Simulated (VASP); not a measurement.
Runs of VASP 6.6.1 on Cu3I. The structure is that of space group Pm-3m (No. 221), or close to it. The cells are those of the table. 

```tsv
task	cell	k mesh	cutoff (eV)	smearing	gap on the mesh (eV)	pressure (GPa)	relaxed volume (Å³/atom)
single point	a = 4.052 Å, 4 atoms	10 × 10 × 10	520	gaussian 0.01 eV	none	0.1	-
relaxation of cell and atoms	relaxed from a = 4.064 Å, 4 atoms	10 × 10 × 10	600	gaussian 0.01 eV	none	0.0	(a)
single point	a = 4.064 Å, 4 atoms	4 × 4 × 4	520	gaussian 0.1 eV	0.12	0.3	-
relaxation of cell and atoms	relaxed from a = 4.291 Å, 4 atoms	4 × 4 × 4	600	gaussian 0.1 eV	0.12	0.0	16.83
```

Alike in all rows: level PBE; potentials or basis VASP PAW PBE potentials, release 64 (Cu, I); no spin polarisation.

Task: Estimate the missing entries.

Result: (a) 16.67.

Caveats: spin-orbit coupling is left out, which moves the levels of the heavy elements.

A k mesh can miss the band edges, and the runs leave out spin-orbit coupling on I.

A gap of «none» marks levels without a gap at the run's occupations.

Wall times with 4 atoms in the input: PBE single point (2 runs), 28 s to 2.1 min each; PBE cell relaxation (2 runs), 97 s to 2.4 min each. They ran on one MPI rank of Intel Xeon Platinum 8259CL (Skylake/Cascade Lake). Each time covers all that its run computed. The hosts were shared with other jobs.
